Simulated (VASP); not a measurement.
# Cs (Fm-3m) in VASP: further runs

Cs is run at these levels: PBE; tasks: single point, relaxation of cell and atoms.

All numbers are computed with VASP 6.6.1; they aren't measurements. Logs are shortened: lines on timing, memory, paths and dates and some standing lists are left out, and cuts for length are marked.

## Step 1: The cell of the first run

Symmetry: Fm-3m, No. 225, cubic system. The conventional cell has a = 7.622 Å, b = 7.622 Å, c = 7.622 Å, α = 90.00°, β = 90.00°, γ = 90.00°.

This isn't the form of Cs at room conditions, which is bcc.

## Step 2: Single point, PBE (110.72 Å³/atom)

INCAR

```
SYSTEM = Cs
ALGO = Normal
EDIFF = 1E-6
ENCUT = 520
GGA = PE
ISIF = 2
ISMEAR = -1
LASPH = .TRUE.
LCHARG = .FALSE.
LREAL = .FALSE.
LWAVE = .FALSE.
NBANDS = 10
NELM = 80
PREC = Accurate
SIGMA = 0.05
```

KPOINTS

```
k-points
0
G
  10 10 10
  0 0 0
```

POSCAR

```
Cs
1.0
    0.0000000000      3.8112495585      3.8112495585
    3.8112495585      0.0000000000      3.8112495585
    3.8112495585      3.8112495585      0.0000000000
Cs
1
Direct
    0.0000000000      0.0000000000      0.0000000000
```

Potentials or basis: VASP PAW PBE potentials, release 64 (Cs_sv).

The run is started by

```bash
> cat potpaw_PBE.64/Cs_sv/POTCAR > POTCAR
> mpirun -np 1 vasp_std > vasp.out
```

OUTCAR:

```text
SYSTEM = Cs
   EDIFF = 1E-6
   ENCUT = 520
   GGA = PE
   ISIF = 2
   ISMEAR = -1
   LASPH = .TRUE.
   LREAL = .FALSE.
   NELM = 80
   PREC = Accurate

 ion  position               nearest neighbor table
   1  0.000  0.000  0.000-

  LATTYP: Found a face centered cubic cell.
 ALAT       =     7.6224991170

  Lattice vectors:

 A1 = (   0.0000000000,   3.8112495585,   3.8112495585)
 A2 = (   3.8112495585,   0.0000000000,   3.8112495585)
 A3 = (   3.8112495585,   3.8112495585,   0.0000000000)

Analysis of symmetry for initial positions (statically):
=====================================================================
 Subroutine PRICEL returns:
 Original cell was already a primitive cell.

 Routine SETGRP: Setting up the symmetry group for a
 face centered cubic supercell.

 Subroutine GETGRP returns: Found 48 space group operations
 (whereof 48 operations were pure point group operations)
 out of a pool of 48 trial point group operations.

The static configuration has the point symmetry O_h .

Analysis of symmetry for dynamics (positions and initial velocities):
=====================================================================
 Subroutine PRICEL returns:
 Original cell was already a primitive cell.

 Routine SETGRP: Setting up the symmetry group for a
 face centered cubic supercell.

 Subroutine GETGRP returns: Found 48 space group operations
 (whereof 48 operations were pure point group operations)
 out of a pool of 48 trial point group operations.

The dynamic configuration has the point symmetry O_h .

 Subroutine INISYM returns: Found 48 space group operations
 (whereof 48 operations are pure point group operations),
 and found     1 'primitive' translations

----------------------------------------------------------------------------------------

                                     Primitive cell

  volume of cell :     110.7215

  direct lattice vectors                    reciprocal lattice vectors
     0.000000000  3.811249559  3.811249559    -0.131190569  0.131190569  0.131190569
     3.811249559  0.000000000  3.811249559     0.131190569 -0.131190569  0.131190569
     3.811249559  3.811249559  0.000000000     0.131190569  0.131190569 -0.131190569

  length of vectors
     5.389920815  5.389920815  5.389920815     0.227228732  0.227228732  0.227228732

  position of ions in fractional coordinates (direct lattice)
     0.000000000  0.000000000  0.000000000

  ion indices of the primitive-cell ions
   primitive index   ion index
                 1           1

----------------------------------------------------------------------------------------

 KPOINTS: k-points

Automatic generation of k-mesh.
 Grid dimensions read from file:
 generate k-points for:   10   10   10

 Generating k-lattice:

  Cartesian coordinates                     Fractional coordinates (reciprocal lattice)
    -0.013119057  0.013119057  0.013119057     0.100000000  0.000000000  0.000000000
     0.013119057 -0.013119057  0.013119057     0.000000000  0.100000000  0.000000000
     0.013119057  0.013119057 -0.013119057     0.000000000  0.000000000  0.100000000

  Length of vectors
     0.022722873  0.022722873  0.022722873

  Shift w.r.t. Gamma in fractional coordinates (k-lattice)
     0.000000000  0.000000000  0.000000000

 Subroutine IBZKPT returns following result:
 ===========================================

 Found     47 irreducible k-points:

 Following reciprocal coordinates:
            Coordinates               Weight
  0.000000  0.000000  0.000000      1.000000
  0.100000  0.000000  0.000000      8.000000
  0.200000  0.000000  0.000000      8.000000
  0.300000  0.000000  0.000000      8.000000
  0.400000  0.000000  0.000000      8.000000
  0.500000  0.000000  0.000000      4.000000
[... 16 lines left out ...]
  0.300000  0.300000  0.000000      6.000000
  0.400000  0.300000  0.000000     24.000000
 [... further k-points ...]
   k-points           NKPTS =     47   k-points in BZ     NKDIM =     47   number of bands    NBANDS=     10
   number of dos      NEDOS =    301   number of ions     NIONS =      1
   total plane-waves  NPLWV =  64000
   dimension x,y,z NGX =    40 NGY =   40 NGZ =   40
   dimension x,y,z NGXF=    80 NGYF=   80 NGZF=   80
   ions per type =               1
   NGX,Y,Z   is equivalent  to a cutoff of  12.34, 12.34, 12.34 a.u.
   NGXF,Y,Z  is equivalent  to a cutoff of  24.68, 24.68, 24.68 a.u.
 SYSTEM =  Cs
   PREC   = accura    normal or accurate (medium, high low for compatibility)
   ISTART =      0    job   : 0-new  1-cont  2-samecut
   ICHARG =      2    charge: 1-file 2-atom 10-const
   ISPIN  =      1    spin polarized calculation?
   LNONCOLLINEAR =      F non collinear calculations
   LSORBIT =      F    spin-orbit coupling
   LASPH  =      T    aspherical Exc in radial PAW
   ENCUT  =  520.0 eV  38.22 Ry    6.18 a.u.  10.02 10.02 10.02*2*pi/ulx,y,z
   NELM   =     80;   NELMIN=  2; NELMDL= -5     # of ELM steps
   EDIFF  = 0.1E-05   stopping-criterion for ELM
   LREAL  =      F    real-space projection
   EDIFFG = 0.1E-04   stopping-criterion for IOM
   NSW    =      0    number of steps for IOM
   IBRION =     -1    ionic relax: 0-MD 1-quasi-New 2-CG
   NFREE  =      0    steps in history (QN), initial steepest desc. (CG)
   ISIF   =      2    stress and relaxation
   ISYM   =      2    0-nonsym 1-usesym 2-fastsym
   POTIM  = 0.5000    time-step for ionic-motion
   TEBEG  =    0.0;   TEEND  =   0.0 temperature during run
   PSTRESS=    0.0 pullay stress
   NELECT =       9.0000    total number of electrons
   NUPDOWN=      -1.0000    fix difference up-down
   EMIN   =  10.00;   EMAX   =-10.00  energy-range for DOS
   EFERMI =   0.00;   METHOD = LEGACY
   ISMEAR =    -1;   SIGMA  =   0.05  broadening in eV -4-tet -1-fermi 0-gaus
   EFERMI_NEDOS =   21; number of points for ismear=-14 and -15
   IALGO  =     38    algorithm
   IMIX   =      4    mixing-type and parameters
     AMIX     =   0.40;   BMIX     =  1.00
     AMIX_MAG =   1.60;   BMIX_MAG =  1.00
  volume/ion in A,a.u.               =     110.72       747.19
  Fermi-wavevector in a.u.,A,eV,Ry     =   0.709161  1.340120  6.842500  0.502910
  Thomas-Fermi vector in A             =   1.795669
   LORBIT       =      0    0 simple, 1 ext, 2 COOP (PROOUT), +10 PAW based schemes
   GGA     = PE    functional components
[... 5 lines left out ...]
 non-spin polarized calculation
  energy-cutoff  :      520.00
  volume of cell :      110.72
 maximum number of plane-waves:      3000
   NGX = 21   NGY = 21   NGZ = 21

 number of electron       9.0000001 magnetization

 Free energy of the ion-electron system (eV)
  ---------------------------------------------------
  ext. energy  EPLUGINS =         0.00000000
  ---------------------------------------------------
  free energy    TOTEN  =        -0.85297232 eV

  energy without entropy =       -0.84136437  energy(sigma->0) =       -0.84716834

 E-fermi :   0.5386     XC(G=0):  -5.5024

 val. band max:        0.5082409369   @ k =   0.5000   0.0000   0.0000
 cond. band min:       0.5556157686   @ k =   0.4000   0.4000   0.0000
 fundamental gap:      0.0473748317
 Fermi energy:         0.5385902414

 k-point     1 :       0.0000    0.0000    0.0000
  band No.  band energies     occupation
      1     -23.2812      2.00000
      2     -10.0199      2.00000
      3     -10.0199      2.00000
      4     -10.0199      2.00000
      5      -1.1669      2.00000
      6       3.0195      0.00000
      7       3.0195      0.00000
      8       3.0195      0.00000
      9       4.1435      0.00000
     10       4.1435      0.00000

 k-point     2 :       0.1000    0.0000    0.0000
  band No.  band energies     occupation
      1     -23.2805      2.00000
      2     -10.0352      2.00000
      3     -10.0219      2.00000
      4     -10.0219      2.00000
      5      -1.0583      2.00000
      6       2.8155      0.00000
      7       3.0696      0.00000
      8       3.0696      0.00000
      9       4.0484      0.00000
     10       4.0484      0.00000

 k-point     3 :       0.2000    0.0000    0.0000
  band No.  band energies     occupation
      1     -23.2787      2.00000
      2     -10.0748      2.00000
      3     -10.0272      2.00000
      4     -10.0272      2.00000
      5      -0.7490      2.00000
      6       2.4005      0.00000
      7       3.1326      0.00000
      8       3.1326      0.00000
      9       3.9714      0.00000
     10       3.9714      0.00000

 k-point     4 :       0.3000    0.0000    0.0000
  band No.  band energies     occupation
      1     -23.2764      2.00000
      2     -10.1225      2.00000
      3     -10.0337      2.00000
      4     -10.0337      2.00000
      5      -0.2901      2.00000
      6       1.9705      0.00000
      7       3.0485      0.00000
      8       3.0485      0.00000
      9       4.2152      0.00000
     10       4.2152      0.00000

 k-point     5 :       0.4000    0.0000    0.0000
  band No.  band energies     occupation
      1     -23.2746      2.00000
      2     -10.1604      2.00000
      3     -10.0389      2.00000
      4     -10.0389      2.00000
      5       0.2165      1.99681
      6       1.5786      0.00000
      7       2.9226      0.00000
      8       2.9226      0.00000
      9       4.6762      0.00000
     10       4.6765      0.00000

 k-point     6 :       0.5000    0.0000    0.0000
  band No.  band energies     occupation
      1     -23.2739      2.00000
      2     -10.1746      2.00000
      3     -10.0409      2.00000
      4     -10.0409      2.00000
      5       0.5082      1.29451
      6       1.3511      0.00000
      7       2.8717      0.00000
      8       2.8717      0.00000
      9       4.9685      0.00000
     10       4.9722      0.00000

 k-point     7 :       0.1000    0.1000    0.0000
  band No.  band energies     occupation
      1     -23.2803      2.00000
      2     -10.0349      2.00000
      3     -10.0253      2.00000
      4     -10.0253      2.00000
      5      -1.0223      2.00000
      6       2.7713      0.00000
      7       3.0871      0.00000
      8       3.0871      0.00000
      9       3.8019      0.00000
     10       4.2064      0.00000

 k-point     8 :       0.2000    0.1000    0.0000
  band No.  band energies     occupation
      1     -23.2788      2.00000
      2     -10.0642      2.00000
      3     -10.0317      2.00000
      4     -10.0293      2.00000
      5      -0.7799      2.00000
      6       2.4662      0.00000
      7       3.1220      0.00000
      8       3.1645      0.00000
      9       3.5862      0.00000
     10       4.2344      0.00000

 k-point     9 :       0.3000    0.1000    0.0000
  band No.  band energies     occupation
      1     -23.2767      2.00000
      2     -10.1077      2.00000
      3     -10.0386      2.00000
      4     -10.0359      2.00000
      5      -0.3678      2.00000
      6       2.0859      0.00000
      7       2.9213      0.00000
      8       3.1516      0.00000
      9       3.8172      0.00000
     10       4.4069      0.00000
[... 118 lines left out ...]
 k-point    19 :       0.5000    0.2000    0.0000
  band No.  band energies     occupation
      1     -23.2731      2.00000
      2     -10.1538      2.00000
      3     -10.0715      2.00000
      4     -10.0531      2.00000
      5       0.6995      0.07693
      6       1.4540      0.00000
      7       2.3198      0.00000
      8       3.2263      0.00000
      9       4.2794      0.00000
     10       5.0194      0.00000

 k-point    20 :      -0.4000    0.2000    0.0000
  band No.  band energies     occupation
      1     -23.2729      2.00000
      2     -10.1542      2.00000
      3     -10.0795      2.00000
      4     -10.0487      2.00000
      5       0.8489      0.00403
      6       1.3716      0.00000
      7       2.2675      0.00000
      8       3.1776      0.00000
      9       4.4285      0.00000
     10       4.6030      0.00000

 k-point    21 :      -0.3000    0.2000    0.0000
  band No.  band energies     occupation
      1     -23.2739      2.00000
      2     -10.1381      2.00000
      3     -10.0777      2.00000
      4     -10.0410      2.00000
      5       0.3828      1.91510
      6       1.7733      0.00000
      7       2.2546      0.00000
      8       3.2246      0.00000
      9       4.0529      0.00000
     10       4.9764      0.00000

 k-point    22 :      -0.2000    0.2000    0.0000
  band No.  band energies     occupation
      1     -23.2756      2.00000
      2     -10.1150      2.00000
      3     -10.0630      2.00000
      4     -10.0330      2.00000
      5      -0.1212      2.00000
      6       2.0538      0.00000
      7       2.5113      0.00000
      8       3.3530      0.00000
      9       3.6255      0.00000
     10       4.7769      0.00000

 k-point    23 :       0.3000    0.3000    0.0000
  band No.  band energies     occupation
      1     -23.2748      2.00000
      2     -10.1177      2.00000
      3     -10.0567      2.00000
      4     -10.0567      2.00000
      5      -0.0212      1.99997
      6       1.9129      0.00000
      7       2.4496      0.00000
      8       3.6649      0.00000
      9       3.6649      0.00000
     10       4.6361      0.00000

 k-point    24 :       0.4000    0.3000    0.0000
  band No.  band energies     occupation
      1     -23.2734      2.00000
      2     -10.1380      2.00000
      3     -10.0679      2.00000
      4     -10.0630      2.00000
      5       0.3470      1.95757
      6       1.7606      0.00000
      7       2.1979      0.00000
      8       3.7572      0.00000
      9       3.9654      0.00000
     10       4.8856      0.00000

 [... further k-points ...]
[... 5 lines left out ...]
  --------------------------------------------------------------------------------------
  -------------------------------------------------------------------------------------
  Total        0.0868846      0.0868846      0.0868846      0.0000000      0.0000000      0.0000000
  in kB        1.2572489      1.2572489      1.2572489      0.0000000      0.0000000      0.0000000
  external PRESSURE =       1.2572489 kB  Pullay stress =       0.0000000 kB

 VOLUME and BASIS-vectors are now :
 -----------------------------------------------------------------------------
  energy-cutoff  :      520.00
  volume of cell :      110.72
      direct lattice vectors                 reciprocal lattice vectors
     0.000000000  3.811249559  3.811249559    -0.131190569  0.131190569  0.131190569
     3.811249559  0.000000000  3.811249559     0.131190569 -0.131190569  0.131190569
     3.811249559  3.811249559  0.000000000     0.131190569  0.131190569 -0.131190569

 POSITION                                       TOTAL-FORCE (eV/Angst)
 -----------------------------------------------------------------------------------
      0.00000      0.00000      0.00000        -0.000000     -0.000000     -0.000000
 -----------------------------------------------------------------------------------
    total drift:                               -0.000000     -0.000000     -0.000000

  FREE ENERGIE OF THE ION-ELECTRON SYSTEM (eV)
  ---------------------------------------------------
  free  energy   TOTEN  =        -0.8529723184 eV

  energy  without entropy=       -0.8413643696  energy(sigma->0) =       -0.84716834
```

Wall time 54 s (1 thread of Oxide Virtual Turin-like, shared host); peak memory 0.21 GiB.

Results:

| Item | Value |
| --- | --- |
| Free energy | -0.8530 eV |
| Pressure | 0.1 GPa |
| Band gap on the k mesh | zero (an odd number of electrons rules out a gap without spin polarisation) |

Caveat: spin-orbit coupling is left out, which moves the levels of the heavy elements.

## Step 3: Single point, PBE

This run uses another cell than the first one, of 116.55 Å³/atom.

INCAR

```
SYSTEM = Cs
PREC     = Accurate       ! precision mode
ENCUT    = 520            ! plane-wave cutoff, eV
EDIFF    = 1E-6           ! SCF threshold, eV
ISMEAR   = -1             ! smearing method
SIGMA    = 0.05           ! smearing width, eV
LREAL    = .FALSE.        ! projectors in reciprocal space
LASPH    = .TRUE.         ! aspherical terms in the spheres
NELM     = 80             ! most SCF steps
ALGO     = Normal         ! electronic algorithm
ISIF     = 2              ! what is computed and relaxed
LWAVE    = .FALSE.        ! write WAVECAR
LCHARG   = .FALSE.        ! write CHGCAR
GGA      = PE             ! functional
NBANDS   = 10             ! bands
```

KPOINTS

```
Automatic mesh
0
G
  10 10 10
  0 0 0
```

POSCAR

```
Cs
1.0
    0.0000000000      3.8769736737      3.8769736737
    3.8769736737      0.0000000000      3.8769736737
    3.8769736737      3.8769736737      0.0000000000
Cs
1
Direct
    0.0000000000      0.0000000000      0.0000000000
```

Potentials or basis: VASP PAW PBE potentials, release 64 (Cs_sv).

The run is started by

```bash
> cat potpaw_PBE.64/Cs_sv/POTCAR > POTCAR
> mpirun -np 1 vasp_std > vasp.out
```

It took 68 s on 1 thread of Oxide Virtual Turin-like, shared host; peak memory 0.22 GiB.

Results (log left out):

| Property | Result |
| --- | --- |
| Free energy | -0.8556 eV |
| Pressure | 0.0 GPa |
| Band gap on the k mesh | zero (an odd number of electrons rules out a gap without spin polarisation) |

Levels at points of the mesh, in eV from the Fermi level:
```tsv
k point	band 2	band 3	band 4	band 5	band 6	band 7	band 8	band 9
(0.00, 0.00, 0.00)	-10.59	-10.59	-10.59	-1.65	2.45	2.45	2.45	3.53
(0.50, 0.00, 0.00)	-10.72	-10.61	-10.61	-0.01	0.76	2.31	2.31	4.31
(0.50, 0.50, 0.00)	-10.72	-10.64	-10.64	0.29	1.06	1.43	3.99	3.99
```

Caveat: spin-orbit coupling is left out, which moves the levels of the heavy elements.

[end of part 1 of 2]

The gap in the log of VASP goes by the Fermi energy; the results here count the filled bands.